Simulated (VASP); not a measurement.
# TiAl in VASP: notebook

TiAl is run at these levels: PBE; tasks: single point.

Program: VASP 6.6.1. These are calculated values, not measurements. Logs are shortened: lines on timing, memory, paths and dates and some standing lists are left out, and cuts for length are marked.

### 1 The cell of the first run

The typed cell holds 2 atoms: a = 2.809 Å, b = 2.809 Å, c = 4.601 Å, α = 90.38°, β = 89.43°, γ = 118.84°.

### 2 Single point, PBE (atoms moved at random and the cell strained at random)

Input file INCAR:

```
PREC     = Accurate       # precision mode
ENCUT    = 500            # plane-wave cutoff, eV
EDIFF    = 1E-6           # SCF threshold, eV
ISMEAR   = 0              # smearing method
SIGMA    = 0.1            # smearing width, eV
LREAL    = False          # projectors in reciprocal space
LASPH    = True           # aspherical terms in the spheres
NELM     = 120            # most SCF steps
ALGO     = Normal         # electronic algorithm
ISIF     = 2              # what is computed and relaxed
LWAVE    = False          # write WAVECAR
LCHARG   = True           # write CHGCAR
GGA      = PE             # functional
LELF     = True           # ELF
LVHAR    = True         
NBANDS   = 14             # bands
GGA_COMPAT= False
```

Input file KPOINTS:

```
regular mesh
0
Gamma
  14 14 8
```

Input file POSCAR:

```
TiAl
1.0
    2.8092575177      0.0286726223      0.0139635671
   -1.3797975395      2.4464871867     -0.0094897367
    0.0227822642     -0.0047248638      4.6008946305
Ti Al
1 1
Direct
   -0.0377151687     -0.0297770315      0.0241380925
    0.3710485021      0.6964436982      0.4758619075
```

Potentials or basis: VASP PAW PBE potentials, release 64 (Ti_sv, Al).

Run with:

```sh
$ cat potpaw_PBE.64/Ti_sv/POTCAR potpaw_PBE.64/Al/POTCAR > POTCAR
$ mpirun -np 1 vasp_std > vasp.out
```

OUTCAR:

```text
PREC = Accurate
   ENCUT = 500
   EDIFF = 1E-6
   ISMEAR = 0
   LREAL = False
   LASPH = True
   NELM = 120
   ISIF = 2
   GGA = PE

 ion  position               nearest neighbor table
   1  0.962  0.970  0.024-   2 2.53   2 2.67   2 2.74   2 2.92   2 3.01   2 3.10
   2  0.371  0.696  0.476-   1 2.53   1 2.67   1 2.74   1 2.92   1 3.01   1 3.10

  LATTYP: Found a triclinic cell.
 ALAT       =     2.8094385384
 B/A-ratio  =     0.9997646963
 C/A-ratio  =     1.6376772080
 COS(alpha) =     0.0067054975
 COS(beta)  =     0.0099110106
 COS(gamma) =     0.4823405950

  Lattice vectors:

 A1 = (  -2.8092575177,  -0.0286726223,  -0.0139635671)
 A2 = (  -1.3797975395,   2.4464871867,  -0.0094897367)
 A3 = (  -0.0227822642,   0.0047248638,  -4.6008946305)

Analysis of symmetry for initial positions (statically):
=====================================================================
 Subroutine PRICEL returns:
 Original cell was already a primitive cell.

 Routine SETGRP: Setting up the symmetry group for a
 triclinic supercell.

 Subroutine GETGRP returns: Found  1 space group operations
 (whereof  1 operations were pure point group operations)
 out of a pool of  2 trial point group operations.

The static configuration has the point symmetry C_1 .

Analysis of symmetry for dynamics (positions and initial velocities):
=====================================================================
 Subroutine PRICEL returns:
 Original cell was already a primitive cell.

 Routine SETGRP: Setting up the symmetry group for a
 triclinic supercell.

 Subroutine GETGRP returns: Found  1 space group operations
 (whereof  1 operations were pure point group operations)
 out of a pool of  2 trial point group operations.

The dynamic configuration has the point symmetry C_1 .

 Subroutine INISYM returns: Found  1 space group operations
 (whereof  1 operations are pure point group operations),
 and found     1 'primitive' translations

----------------------------------------------------------------------------------------

                                     Primitive cell

  volume of cell :      31.8023

  direct lattice vectors                    reciprocal lattice vectors
     2.809257518  0.028672622  0.013963567     0.353936310  0.199611004 -0.001547598
    -1.379797539  2.446487187 -0.009489737    -0.004150195  0.406410356  0.000437911
     0.022782264 -0.004724864  4.600894631    -0.001082745  0.000232443  0.217354633

  length of vectors
     2.809438538  2.808777467  4.600953462     0.406346969  0.406431781  0.217357454

  position of ions in fractional coordinates (direct lattice)
     0.962284831  0.970222969  0.024138093
     0.371048502  0.696443698  0.475861907

  ion indices of the primitive-cell ions
   primitive index   ion index
                 1           1
                 2           2

----------------------------------------------------------------------------------------

 KPOINTS: regular mesh

Automatic generation of k-mesh.
 Grid dimensions read from file:
 generate k-points for:   14   14    8

 Generating k-lattice:

  Cartesian coordinates                     Fractional coordinates (reciprocal lattice)
     0.025281165  0.014257929 -0.000110543     0.071428571  0.000000000  0.000000000
    -0.000296442  0.029029311  0.000031279     0.000000000  0.071428571  0.000000000
    -0.000135343  0.000029055  0.027169329     0.000000000  0.000000000  0.125000000

  Length of vectors
     0.029024784  0.029030842  0.027169682

  Shift w.r.t. Gamma in fractional coordinates (k-lattice)
     0.000000000  0.000000000  0.000000000

 Subroutine IBZKPT returns following result:
 ===========================================

 Found    788 irreducible k-points:

 Following reciprocal coordinates:
            Coordinates               Weight
  0.000000  0.000000  0.000000      1.000000
  0.071429 -0.000000  0.000000      2.000000
  0.142857 -0.000000  0.000000      2.000000
  0.214286 -0.000000  0.000000      2.000000
  0.285714  0.000000  0.000000      2.000000
  0.357143  0.000000 -0.000000      2.000000
[... 16 lines left out ...]
  0.000000  0.142857  0.000000      2.000000
  0.071429  0.142857  0.000000      2.000000
 [... further k-points ...]
   k-points           NKPTS =    788   k-points in BZ     NKDIM =    788   number of bands    NBANDS=     14
   number of dos      NEDOS =    301   number of ions     NIONS =      2
   total plane-waves  NPLWV =  14400
   dimension x,y,z NGX =    20 NGY =   20 NGZ =   36
   dimension x,y,z NGXF=    40 NGYF=   40 NGZF=   72
   ions per type =               1   1
   NGX,Y,Z   is equivalent  to a cutoff of  11.83, 11.84, 13.01 a.u.
   NGXF,Y,Z  is equivalent  to a cutoff of  23.67, 23.68, 26.02 a.u.
 SYSTEM =  unknown system
   PREC   = accura    normal or accurate (medium, high low for compatibility)
   ISTART =      0    job   : 0-new  1-cont  2-samecut
   ICHARG =      2    charge: 1-file 2-atom 10-const
   ISPIN  =      1    spin polarized calculation?
   LNONCOLLINEAR =      F non collinear calculations
   LSORBIT =      F    spin-orbit coupling
   LASPH  =      T    aspherical Exc in radial PAW
   ENCUT  =  500.0 eV  36.75 Ry    6.06 a.u.   5.12  5.12  8.39*2*pi/ulx,y,z
   NELM   =    120;   NELMIN=  2; NELMDL= -5     # of ELM steps
   EDIFF  = 0.1E-05   stopping-criterion for ELM
   LREAL  =      F    real-space projection
   EDIFFG = 0.1E-04   stopping-criterion for IOM
   NSW    =      0    number of steps for IOM
   IBRION =     -1    ionic relax: 0-MD 1-quasi-New 2-CG
   NFREE  =      0    steps in history (QN), initial steepest desc. (CG)
   ISIF   =      2    stress and relaxation
   ISYM   =      2    0-nonsym 1-usesym 2-fastsym
   POTIM  = 0.5000    time-step for ionic-motion
   TEBEG  =    0.0;   TEEND  =   0.0 temperature during run
   PSTRESS=    0.0 pullay stress
   NELECT =      15.0000    total number of electrons
   NUPDOWN=      -1.0000    fix difference up-down
   EMIN   =  10.00;   EMAX   =-10.00  energy-range for DOS
   EFERMI =   0.00;   METHOD = LEGACY
   ISMEAR =     0;   SIGMA  =   0.10  broadening in eV -4-tet -1-fermi 0-gaus
   EFERMI_NEDOS =   21; number of points for ismear=-14 and -15
   IALGO  =     38    algorithm
   IMIX   =      4    mixing-type and parameters
     AMIX     =   0.40;   BMIX     =  1.00
     AMIX_MAG =   1.60;   BMIX_MAG =  1.00
  volume/ion in A,a.u.               =      15.90       107.31
  Fermi-wavevector in a.u.,A,eV,Ry     =   1.274341  2.408156 22.095126  1.623946
  Thomas-Fermi vector in A             =   2.407115
   LORBIT       =      0    0 simple, 1 ext, 2 COOP (PROOUT), +10 PAW based schemes
   GGA     = PE    functional components
   LHFCALC =     F    Hartree Fock is set to
   AEXX    =    0.0000 exact exchange contribution
   IVDW    =     0    specifies the selected vdW correction
   LEPSILON=     F    determine dielectric tensor
   LRPA    =     F    only Hartree local field effects (RPA)
 non-spin polarized calculation
 Gauss-broadening in eV      SIGMA  =   0.10
  energy-cutoff  :      500.00
  volume of cell :       31.80
 maximum number of plane-waves:       819
   NGX = 11   NGY = 11   NGZ = 17

 number of electron      15.0000000 magnetization

 Free energy of the ion-electron system (eV)
  ---------------------------------------------------
  ext. energy  EPLUGINS =         0.00000000
  ---------------------------------------------------
  free energy    TOTEN  =       -11.80435503 eV

  energy without entropy =      -11.79250175  energy(sigma->0) =      -11.79842839

 E-fermi :   8.3309     XC(G=0): -11.1061

 val. band max:        8.3298847700   @ k =   0.3571  -0.2143   0.1250
 cond. band min:       8.3312466494   @ k =  -0.2857   0.2143   0.3750
 fundamental gap:      0.0013618795
 Fermi energy:         8.3308825092

 k-point     1 :       0.0000    0.0000    0.0000
  band No.  band energies     occupation
      1     -48.0684      2.00000
      2     -24.3999      2.00000
      3     -23.9506      2.00000
      4     -23.9248      2.00000
      5      -0.8073      2.00000
      6       5.8727      2.00000
      7       6.6665      2.00000
      8       9.4776      0.00000
      9       9.7897      0.00000
     10      11.1454      0.00000
     11      11.2831      0.00000
     12      12.4561      0.00000
     13      21.3692      0.00000
     14      21.6477      0.00000

 k-point     2 :       0.0714   -0.0000    0.0000
  band No.  band energies     occupation
      1     -48.0629      2.00000
      2     -24.3945      2.00000
      3     -23.9762      2.00000
      4     -23.9401      2.00000
      5      -0.6777      2.00000
      6       6.0027      2.00000
      7       6.6801      2.00000
      8       9.3969      0.00000
      9       9.8508      0.00000
     10      11.1768      0.00000
     11      11.2478      0.00000
     12      12.4904      0.00000
     13      19.5297      0.00000
     14      20.7183      0.00000

 k-point     3 :       0.1429   -0.0000    0.0000
  band No.  band energies     occupation
      1     -48.0477      2.00000
      2     -24.3794      2.00000
      3     -24.0664      2.00000
      4     -23.9639      2.00000
      5      -0.2930      2.00000
      6       6.3240      2.00000
      7       6.7555      2.00000
      8       9.1015      0.00000
      9      10.1292      0.00000
     10      11.1386      0.00000
     11      11.2886      0.00000
     12      12.5868      0.00000
     13      17.1538      0.00000
     14      19.6239      0.00000

 k-point     4 :       0.2143   -0.0000    0.0000
  band No.  band energies     occupation
      1     -48.0256      2.00000
      2     -24.3575      2.00000
      3     -24.1997      2.00000
      4     -23.9935      2.00000
      5       0.3357      2.00000
      6       6.5313      2.00000
      7       7.0630      2.00000
      8       8.7218      0.00000
      9      10.5931      0.00000
     10      11.0025      0.00000
     11      11.4686      0.00000
     12      12.7238      0.00000
     13      15.0019      0.00000
     14      18.6798      0.00000

 k-point     5 :       0.2857    0.0000    0.0000
  band No.  band energies     occupation
      1     -48.0009      2.00000
      2     -24.3485      2.00000
      3     -24.3307      2.00000
      4     -24.0255      2.00000
      5       1.1916      2.00000
      6       6.5655      2.00000
      7       7.3269      2.00000
      8       8.4342      0.14384
      9      10.8145      0.00000
     10      11.2142      0.00000
     11      11.6983      0.00000
[... 276 lines left out ...]
 k-point    22 :      -0.0714    0.0714    0.0000
  band No.  band energies     occupation
      1     -48.0624      2.00000
      2     -24.3941      2.00000
      3     -23.9656      2.00000
      4     -23.9537      2.00000
      5      -0.6734      2.00000
      6       6.0089      2.00000
      7       6.6875      2.00000
      8       9.5902      0.00000
      9       9.6467      0.00000
     10      11.1082      0.00000
     11      11.3078      0.00000
     12      12.4910      0.00000
     13      20.1724      0.00000
     14      20.3000      0.00000

 k-point    23 :       0.0000    0.1429    0.0000
  band No.  band energies     occupation
      1     -48.0477      2.00000
      2     -24.3796      2.00000
      3     -24.0753      2.00000
      4     -23.9544      2.00000
      5      -0.2948      2.00000
      6       6.3346      2.00000
      7       6.7804      2.00000
      8       9.0873      0.00000
      9      10.1433      0.00000
     10      11.0454      0.00000
     11      11.3288      0.00000
     12      12.5568      0.00000
     13      17.2605      0.00000
     14      19.5943      0.00000

 k-point    24 :       0.0714    0.1429    0.0000
  band No.  band energies     occupation
      1     -48.0348      2.00000
      2     -24.3666      2.00000
      3     -24.1458      2.00000
      4     -23.9812      2.00000
      5       0.0753      2.00000
      6       6.5211      2.00000
      7       6.9454      2.00000
      8       8.7912      0.00000
      9      10.4779      0.00000
     10      10.9360      0.00000
     11      11.4399      0.00000
     12      12.6255      0.00000
     13      16.2033      0.00000
     14      17.6442      0.00000

 [... further k-points ...]

------------------------ aborting loop because EDIFF is reached ----------------------------------------

  FORCE on cell =-STRESS in cart. coord.  units (eV):
  Direction    XX          YY          ZZ          XY          YZ          ZX
  --------------------------------------------------------------------------------------
  -------------------------------------------------------------------------------------
  Total        2.1003383      0.8042717      2.2110966      0.3600879     -0.3575122     -0.4884808
  in kB      105.8135915     40.5186533    111.3935145     18.1409801    -18.0112180    -24.6093256
  external PRESSURE =      85.9085864 kB  Pullay stress =       0.0000000 kB

 VOLUME and BASIS-vectors are now :
 -----------------------------------------------------------------------------
  energy-cutoff  :      500.00
  volume of cell :       31.80
      direct lattice vectors                 reciprocal lattice vectors
     2.809257518  0.028672622  0.013963567     0.353936310  0.199611004 -0.001547598
    -1.379797539  2.446487187 -0.009489737    -0.004150195  0.406410356  0.000437911
     0.022782264 -0.004724864  4.600894631    -0.001082745  0.000232443  0.217354633

 POSITION                                       TOTAL-FORCE (eV/Angst)
 -----------------------------------------------------------------------------------
      1.36514      2.40112      0.11529         0.399139      0.402839     -1.960579
      0.09226      1.71223      2.18796        -0.399139     -0.402839      1.960579
 -----------------------------------------------------------------------------------
    total drift:                               -0.000382      0.000148      0.000120

  FREE ENERGIE OF THE ION-ELECTRON SYSTEM (eV)
  ---------------------------------------------------
  free  energy   TOTEN  =       -11.8043550257 eV

  energy  without entropy=      -11.7925017468  energy(sigma->0) =      -11.79842839
```

Run time: 7.1 min. Hardware: 1 thread of Intel Xeon 8259CL, shared host; peak memory 0.43 GiB.

Results:

```yaml
Free_energy: -11.8044 eV
Pressure: 8.6 GPa
Largest_force: 2.041 eV/Å
Band_gap_on_the_k_mesh: zero (an odd number of electrons rules out a gap without spin polarisation)
```

Forces on the atoms (eV/Å):
```
Ti   0.399  0.403 -1.961
Al  -0.399 -0.403  1.961
```

Levels at points of the mesh, in eV from the Fermi level:
```tsv
k point	band 6	band 7	band 8	band 9	band 10	band 11
(0.00, 0.00, 0.00)	-2.46	-1.66	1.15	1.46	2.81	2.95
(0.50, 0.00, 0.00)	-3.04	-1.56	-1.11	2.23	4.12	4.27
(0.00, 0.50, 0.00)	-3.10	-1.37	-1.09	2.16	4.11	4.14
(0.50, 0.50, 0.00)	-2.87	-1.37	-1.07	2.03	4.20	4.32
(0.00, 0.00, 0.50)	-5.32	-0.46	1.16	1.47	2.74	2.87
(0.50, 0.00, 0.50)	-2.70	-1.71	0.47	1.00	2.04	3.15
(0.00, 0.50, 0.50)	-2.59	-1.83	0.66	1.04	1.98	3.00
(0.50, 0.50, 0.50)	-2.49	-1.75	0.82	1.10	1.81	3.18
```

Caveat: the cell differs from its parent crystal (atoms moved at random and the cell strained at random); the stress differs along the axes, from 4 to 11 GPa; forces of over 1 eV/Å act on the atoms, so gaps and moduli don't describe the material at rest.

### 3 Single point, PBE (strained and its atoms moved)

Input file INCAR:

```
  ALGO = Normal
  EDIFF = 1E-6
  ENCUT = 500
  GGA = PE
  GGA_COMPAT = False
  ISIF = 2
  ISMEAR = 0
  LASPH = True
  LCHARG = False
  LREAL = False
  LWAVE = False
  NBANDS = 14
  NELM = 120
  PREC = Accurate
  SIGMA = 0.1
```

Input file KPOINTS:

```
k-points
0
Gamma
  14 14 8
```

Input file POSCAR:

```
TiAl
1.0
    2.8356650029     -0.0151391446      0.0286726223
   -1.4309433852      2.4784745452     -0.0000086976
    0.0467808300      0.0269925389      4.7010056067
Ti Al
1 1
Direct
   -0.0329346591     -0.0164673295     -0.0268796850
    0.3662679924      0.6831339962      0.5268796850
```

Potentials or basis: VASP PAW PBE potentials, release 64 (Ti_sv, Al).

Run with:

```sh
$ cat potpaw_PBE.64/Ti_sv/POTCAR potpaw_PBE.64/Al/POTCAR > POTCAR
$ mpirun -np 1 vasp_std > vasp.out
```

It took 4.7 min on 1 thread of Intel Xeon 8259CL, shared host; peak memory 0.31 GiB.

It converged, with:

```yaml
Free_energy: -11.8215 eV
Pressure: 4.6 GPa
Largest_force: 1.896 eV/Å
Band_gap_on_the_k_mesh: zero (an odd number of electrons rules out a gap without spin polarisation)
```

Forces on the atoms (eV/Å):
```
Ti   0.349  0.201  1.852
Al  -0.349 -0.201 -1.852
```

Stress tensor (GPa, compression positive):
```
5.58 2.35 0.24
2.35 2.87 0.14
0.24 0.14 5.30
```

Levels at points of the mesh, in eV from the Fermi level:
```csv
k point,band 3,band 4,band 5,band 6,band 7,band 8,band 9,band 10,band 11,band 12
"(0.00, 0.00, 0.00)",-32.37,-32.35,-9.00,-2.50,-1.73,1.18,1.35,2.80,2.82,3.78
"(0.50, 0.00, 0.00)",-32.68,-32.52,-3.69,-2.90,-1.40,-1.05,2.06,4.04,4.06,4.50
"(0.00, 0.50, 0.00)",-32.69,-32.49,-3.75,-3.05,-1.30,-1.07,2.10,4.02,4.03,4.14
"(0.00, 0.00, 0.50)",-32.37,-32.35,-8.16,-5.26,-0.50,1.19,1.36,2.74,2.75,6.56
"(0.50, 0.00, 0.50)",-32.69,-32.52,-3.67,-2.61,-1.65,0.63,1.03,1.87,3.01,4.06
"(0.00, 0.50, 0.50)",-32.69,-32.49,-3.74,-2.62,-1.73,0.63,1.01,1.94,2.82,4.03
```

Caveat: the cell differs from its parent crystal (strained and its atoms moved); the cell stands under pressure; forces of over 1 eV/Å act on the atoms, so gaps and moduli don't describe the material at rest.
